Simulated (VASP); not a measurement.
# Ag (I4/mmm) in VASP: a series of runs, part 2 of 2

VASP 6.6.1. The steps go on from the part before.

## 3. Single point, PBE (strain +0.030 along x and y, -0.030 along z)

Contents of INCAR:

```
SYSTEM = Ag
ALGO = Normal ; EDIFF = 1E-6
ENCUT = 520 ; GGA = PE
ISIF = 2 ; ISMEAR = 0
LASPH = .TRUE. ; LCHARG = .FALSE.
LREAL = .FALSE. ; LWAVE = .FALSE.
NBANDS = 12 ; NELM = 100
PREC = Accurate ; SIGMA = 0.15
```

Contents of KPOINTS:

```
k-points
0
G
  20 20 20
  0 0 0
```

Contents of POSCAR:

```
Ag
1.0
    0.0000000000      2.1043930000      1.9818070000
    2.1043930000      0.0000000000      1.9818070000
    2.1043930000      2.1043930000      0.0000000000
Ag
1
Direct
    0.0000000000      0.0000000000      0.0000000000
```

Potentials or basis: VASP PAW PBE potentials, release 64 (Ag).

Launch:

```bash
> cat potpaw_PBE.64/Ag/POTCAR > POTCAR
> mpirun -np 1 vasp_std > vasp.out
```

OUTCAR:

```text
SYSTEM = Ag
   EDIFF = 1E-6
   ENCUT = 520
   GGA = PE
   ISIF = 2
   ISMEAR = 0
   LASPH = .TRUE.
   LREAL = .FALSE.
   NELM = 100
   PREC = Accurate

 ion  position               nearest neighbor table
   1  0.000  0.000  0.000-

  LATTYP: Found a body centered tetragonal cell.
 ALAT       =     2.9760611212
 C/A-ratio  =     1.3318321898

  Lattice vectors:

 A1 = (   0.0000000000,  -2.1043930000,  -1.9818070000)
 A2 = (   0.0000000000,   2.1043930000,  -1.9818070000)
 A3 = (   2.1043930000,   0.0000000000,   1.9818070000)

Analysis of symmetry for initial positions (statically):
=====================================================================
 Subroutine PRICEL returns:
 Original cell was already a primitive cell.

 Routine SETGRP: Setting up the symmetry group for a
 body centered tetragonal supercell.

 Subroutine GETGRP returns: Found 16 space group operations
 (whereof 16 operations were pure point group operations)
 out of a pool of 16 trial point group operations.

The static configuration has the point symmetry D_4h.

Analysis of symmetry for dynamics (positions and initial velocities):
=====================================================================
 Subroutine PRICEL returns:
 Original cell was already a primitive cell.

 Routine SETGRP: Setting up the symmetry group for a
 body centered tetragonal supercell.

 Subroutine GETGRP returns: Found 16 space group operations
 (whereof 16 operations were pure point group operations)
 out of a pool of 16 trial point group operations.

The dynamic configuration has the point symmetry D_4h.

 Subroutine INISYM returns: Found 16 space group operations
 (whereof 16 operations are pure point group operations),
 and found     1 'primitive' translations

----------------------------------------------------------------------------------------

                                     Primitive cell
[... 114 lines left out ...]
   GGA     = PE    functional components
   LHFCALC =     F    Hartree Fock is set to
   AEXX    =    0.0000 exact exchange contribution
   IVDW    =     0    specifies the selected vdW correction
   LEPSILON=     F    determine dielectric tensor
   LRPA    =     F    only Hartree local field effects (RPA)
 non-spin polarized calculation
 Gauss-broadening in eV      SIGMA  =   0.15
  energy-cutoff  :      520.00
  volume of cell :       17.55
 maximum number of plane-waves:       499
 NGX is ok and might be reduce to    24

 number of electron      10.9999997 magnetization

 Free energy of the ion-electron system (eV)
  ---------------------------------------------------
  ext. energy  EPLUGINS =         0.00000000
  ---------------------------------------------------
  free energy    TOTEN  =        -2.71582369 eV

  energy without entropy =       -2.71344521  energy(sigma->0) =       -2.71463445

 E-fermi :   8.0530     XC(G=0): -12.0370

 val. band max:        8.0296731151   @ k =   0.5000   0.1000   0.3000
 cond. band min:       8.0971139023   @ k =   0.4500   0.2500   0.0000
 fundamental gap:      0.0674407872
 Fermi energy:         8.0530401071

 k-point     1 :       0.0000    0.0000    0.0000
  band No.  band energies     occupation
      1       0.4770      2.00000
      2       3.2254      2.00000
      3       3.2254      2.00000
      4       3.5634      2.00000
      5       4.1226      2.00000
      6       4.4760      2.00000
      7      24.0462      0.00000
      8      27.1590      0.00000
      9      27.1590      0.00000
     10      27.9119      0.00000
     11      32.1337      0.00000
     12      32.6783      0.00000
[... 331 lines left out ...]
 k-point    24 :      -0.3500    0.0500    0.0000
  band No.  band energies     occupation
      1       1.9547      2.00000
      2       3.2607      2.00000
      3       3.5424      2.00000
      4       4.6106      2.00000
      5       4.7666      2.00000
      6       5.7070      2.00000
      7      14.7945      0.00000
      8      23.6303      0.00000
      9      25.6745      0.00000
     10      26.2060      0.00000
     11      29.7734      0.00000
     12      30.6241      0.00000

 [... further k-points ...]

------------------------ aborting loop because EDIFF is reached ----------------------------------------

  FORCE on cell =-STRESS in cart. coord.  units (eV):
  Direction    XX          YY          ZZ          XY          YZ          ZX
  --------------------------------------------------------------------------------------
  -------------------------------------------------------------------------------------
  Total        0.0973174      0.0973174      0.2974103      0.0000000      0.0000000      0.0000000
  in kB        8.8829292      8.8829292     27.1469821      0.0000000      0.0000000      0.0000000
  external PRESSURE =      14.9709468 kB  Pullay stress =       0.0000000 kB

 VOLUME and BASIS-vectors are now :
 -----------------------------------------------------------------------------
  energy-cutoff  :      520.00
  volume of cell :       17.55
      direct lattice vectors                 reciprocal lattice vectors
     0.000000000  2.104393000  1.981807000    -0.237598205  0.237598205  0.252295001
     2.104393000  0.000000000  1.981807000     0.237598205 -0.237598205  0.252295001
     2.104393000  2.104393000  0.000000000     0.237598205  0.237598205 -0.252295001

 POSITION                                       TOTAL-FORCE (eV/Angst)
 -----------------------------------------------------------------------------------
      0.00000      0.00000      0.00000        -0.000000     -0.000000      0.000000
 -----------------------------------------------------------------------------------
    total drift:                               -0.000000      0.000000     -0.000000

  FREE ENERGIE OF THE ION-ELECTRON SYSTEM (eV)
  ---------------------------------------------------
  free  energy   TOTEN  =        -2.7158236892 eV

  energy  without entropy=       -2.7134452138  energy(sigma->0) =       -2.71463445
```

OSZICAR:

```text
N       E                     dE             d eps       ncg     rms          rms(c)
DAV:   1     0.525432079743E+02    0.52543E+02   -0.54579E+03 15472   0.824E+02
DAV:   2    -0.211573989534E+01   -0.54659E+02   -0.51660E+02 17968   0.194E+02
DAV:   3    -0.295929010075E+01   -0.84355E+00   -0.84299E+00 18088   0.254E+01
DAV:   4    -0.296195911908E+01   -0.26690E-02   -0.26689E-02 17684   0.151E+00
DAV:   5    -0.296198087315E+01   -0.21754E-04   -0.21755E-04 18116   0.122E-01    0.485E+00
DAV:   6    -0.272561373918E+01    0.23637E+00   -0.94722E-01 16768   0.867E+00    0.318E+00
DAV:   7    -0.271846988922E+01    0.71438E-02   -0.85248E-03 17828   0.879E-01    0.181E+00
DAV:   8    -0.271581116161E+01    0.26587E-02   -0.70675E-04 17304   0.202E-01    0.831E-02
DAV:   9    -0.271581862138E+01   -0.74598E-05   -0.95744E-06 17856   0.236E-02    0.252E-02
DAV:  10    -0.271582409216E+01   -0.54708E-05   -0.43089E-06 17380   0.196E-02    0.491E-03
DAV:  11    -0.271582368919E+01    0.40297E-06   -0.90159E-08  9264   0.256E-03
   1 F= -.27158237E+01 E0= -.27146345E+01  d E =-.237848E-02
```

It took 34 s on 1 thread of Intel Xeon 6975P-C (Granite Rapids), shared host; peak memory 0.25 GiB.

What came out:

* Free energy: -2.7158 eV
* Pressure: 1.5 GPa
* Band gap on the k mesh: zero (an odd number of electrons rules out a gap without spin polarisation)

Stress tensor (GPa, compression positive):
```
0.89 0.00 0.00
0.00 0.89 0.00
0.00 0.00 2.71
```

Levels at points of the mesh, in eV from the Fermi level:
| k point | band 4 | band 5 | band 6 | band 7 | band 8 | band 9 |
| --- | --- | --- | --- | --- | --- | --- |
| (0.00, 0.00, 0.00) | -4.49 | -3.93 | -3.58 | 15.99 | 19.11 | 19.11 |
| (0.50, 0.00, 0.00) | -3.07 | -2.90 | -0.33 | 3.44 | 14.98 | 16.88 |
| (0.50, 0.50, 0.00) | -2.77 | -2.77 | 2.32 | 7.49 | 9.80 | 9.80 |
| (0.50, 0.00, 0.50) | -2.93 | -2.68 | 1.29 | 6.02 | 10.85 | 10.93 |

Caveat: the cell differs from its parent crystal (strain +0.030 along x and y, -0.030 along z).

## 4. Single point, PBE (strain +0.030 along x and y, -0.015 along z)

Contents of INCAR:

```
SYSTEM = Ag
ALGO     = Normal         ! electronic algorithm
EDIFF    = 1E-6           ! SCF threshold, eV
ENCUT    = 520            ! plane-wave cutoff, eV
GGA      = PE             ! functional
ISIF     = 2              ! what is computed and relaxed
ISMEAR   = 0              ! smearing method
LASPH    = .True.         ! aspherical terms in the spheres
LCHARG   = .False.        ! write CHGCAR
LREAL    = .False.        ! projectors in reciprocal space
LWAVE    = .False.        ! write WAVECAR
NBANDS   = 12             ! bands
NELM     = 80             ! most SCF steps
PREC     = Accurate       ! precision mode
SIGMA    = 0.15           ! smearing width, eV
```

Contents of KPOINTS:

```
k-points
0
Gamma
  20 20 20
  0 0 0
```

Contents of POSCAR:

```
Ag
1.0
    0.0000000000      2.1043930000      2.0124535000
    2.1043930000      0.0000000000      2.0124535000
    2.1043930000      2.1043930000      0.0000000000
Ag
1
Direct
    0.0000000000      0.0000000000      0.0000000000
```

Launch:

```bash
> cat potpaw_PBE.64/Ag/POTCAR > POTCAR
> mpirun -np 1 vasp_std > vasp.out
```

Wall time 34 s (1 thread of Intel Xeon 6975P-C (Granite Rapids), shared host); peak memory 0.25 GiB.

Results (log left out):

* Free energy: -2.7190 eV
* Pressure: 0.0 GPa
* Band gap on the k mesh: zero (an odd number of electrons rules out a gap without spin polarisation)

Stress tensor (GPa, compression positive):
```
-0.47  0.00  0.00
 0.00 -0.47  0.00
 0.00  0.00  0.91
```

Levels at points of the mesh, in eV from the Fermi level:
```
           k point  band 4  band 5  band 6  band 7  band 8  band 9
(0.00, 0.00, 0.00)   -4.49   -3.85   -3.59   15.94   19.06   19.06
(0.50, 0.00, 0.00)   -3.03   -2.91   -0.29    3.36   15.02   16.89
(0.50, 0.50, 0.00)   -2.77   -2.77    2.15    7.12    9.91    9.91
(0.50, 0.00, 0.50)   -2.88   -2.70    1.39    6.04   10.68   10.73
```

Caveat: the cell differs from its parent crystal (strain +0.030 along x and y, -0.015 along z).

## 5. Summary

| cell | gap on the mesh (eV) | pressure (GPa) |
| --- | --- | --- |
| a = 2.868, b = 2.868, c = 2.933 Å, angles 59.3, 59.3, 61.5°, 1 atom | none | 4.7 |
| a = 2.891, b = 2.891, c = 2.976 Å, angles 59.0, 59.0, 62.0°, 1 atom | none | 1.5 |
| a = 2.912, b = 2.912, c = 2.976 Å, angles 59.3, 59.3, 61.5°, 1 atom | none | 0.0 |

Alike in all rows: task single point; level PBE; potentials or basis VASP PAW PBE potentials, release 64 (Ag); no spin polarisation; k mesh 20 × 20 × 20; cutoff (eV) 520; smearing gaussian 0.15 eV.

Caveats: the cell stands under pressure (at least some runs).

Absolute energies hang on the potentials; compare differences alone.

The gap in the log of VASP goes by the Fermi energy; the results here count the filled bands.